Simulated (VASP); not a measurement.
Runs of VASP 6.6.1 on FeO. The structure is that of space group Fm-3m (No. 225), or close to it. The cells are those of the table. 

```csv
level,potentials or basis,U,cell,k mesh,cutoff (eV),smearing,grid for exact exchange (PRECFOCK),share of exact exchange,screening parameter,gap on the mesh (eV),pressure (GPa),moment (μB)
PBE,"VASP PAW PBE potentials, release 64 (Fe_sv, O_h)",-,"a = 3.048 Å, angles 60.0°, 2 atoms",11 × 11 × 11,1340,gaussian 0.013 eV,-,-,-,none,-1.0,4.00
PBE-based screened hybrid with 25 % exact exchange,"VASP PAW PBE potentials, release 64 (Fe, O)",-,"a = 3.048 Å, angles 60.0°, 2 atoms",6 × 6 × 6,520,fermi-dirac 0.05 eV,Normal,0.25,0.3 1/Å,none,-6.3,4.01
PBE,"VASP PAW PBE potentials, release 64 (Fe_sv, O)",-,"a = 3.048 Å, angles 60.0°, 2 atoms",19 × 19 × 19,700,fermi-dirac 0.05 eV,-,-,-,none,(b),4.00
PBE,"VASP PAW PBE potentials, release 64 (Fe_sv, O_h)",-,"a = 3.048 Å, angles 60.0°, 2 atoms",11 × 11 × 11,1340,gaussian 0.018 eV,-,-,-,none,-1.0,4.00
PBE,"VASP PAW PBE potentials, release 64 (Fe_sv, O_h)",-,"a = 3.048 Å, angles 60.0°, 2 atoms",11 × 11 × 11,1340,gaussian 0.012 eV,-,-,-,none,-1.0,4.00
PBE,"VASP PAW PBE potentials, release 64 (Fe_sv, O_h)",-,"a = 3.048 Å, angles 60.0°, 2 atoms",11 × 11 × 11,1340,gaussian 0.022 eV,-,-,-,none,-1.0,4.00
LDA+U,"VASP PAW LDA potentials, release 64 (Fe, O)",Fe d U = 3.0 eV,"a = 3.048 Å, angles 60.0°, 2 atoms",11 × 11 × 11,600,tetrahedron,-,-,-,none,-16.0,4.00
LDA+U,"VASP PAW LDA potentials, release 64 (Fe, O)",Fe d U = 2.0 eV,"a = 3.194 Å, angles 60.0°, 2 atoms",11 × 11 × 11,520,tetrahedron,-,-,-,none,(a),4.01
r2SCANh,"VASP PAW PBE potentials, release 64 (Fe, O)",-,"a = 3.048 Å, angles 60.0°, 2 atoms",6 × 6 × 6,580,fermi-dirac 0.05 eV,Normal,0.1,-,none,(c),4.01
PBE,"VASP PAW PBE potentials, release 64 (Fe_sv, O_h)",-,"a = 3.028 Å, angles 60.0°, 2 atoms",11 × 11 × 11,1340,fermi-dirac 0.05 eV,-,-,-,none,2.9,4.00
PBEsol,"VASP PAW PBE potentials, release 64 (Fe_sv, O_h)",-,"a = 3.033, b = 3.033, c = 3.018 Å, angles 60.2, 60.2, 59.7°, 2 atoms",9 × 9 × 9,1340,fermi-dirac 0.05 eV,-,-,-,none,-5.7,4.00
PBEsol,"VASP PAW PBE potentials, release 64 (Fe_sv, O_h)",-,"a = 3.110, b = 3.110, c = 3.170 Å, angles 59.4, 59.4, 61.3°, 2 atoms",9 × 9 × 9,1340,fermi-dirac 0.05 eV,-,-,-,none,-19.9,4.00
```

Alike in all rows: task single point; spin collinear, ferromagnetic start.

Task: Estimate the missing entries.

Result: (a) -30.9; (b) -1.4; (c) -7.9.

Caveats: some runs use coarse meshes; a cell with one magnetic atom can't hold antiferromagnetic order, which such compounds often take; semilocal functionals often make such compounds metallic where correlation or magnetic order opens a gap, which also shifts bond lengths (at least some runs); the PAW data sets were made with another functional, which shifts forces and pressure a little (at least some runs); the cell stands under tension (at least some runs); tetrahedron occupations give inexact forces and stress in metals (at least some runs).

A gap of «none» marks levels without a gap at the run's occupations.

The runs don't all hold the same shells in valence.

Timing: 12 timed runs behind this (inputs of 2 atoms) took 15 s to 1.7 h of wall time each (median 3.6 min), on one MPI rank of various AMD EPYC and Intel Xeon processors. For example: LDA+U single point (2 runs), 15 to 50 s each; PBEsol single point (2 runs), 89 s to 3.3 min each; PBE single point (6 runs), 98 s to 5.9 min each; r2SCANh single point, 1.7 h. Launch command: `mpirun -np 1 vasp_std > vasp.out`. This isn't a like-for-like benchmark. The hosts were shared with other jobs, which can slow a run.
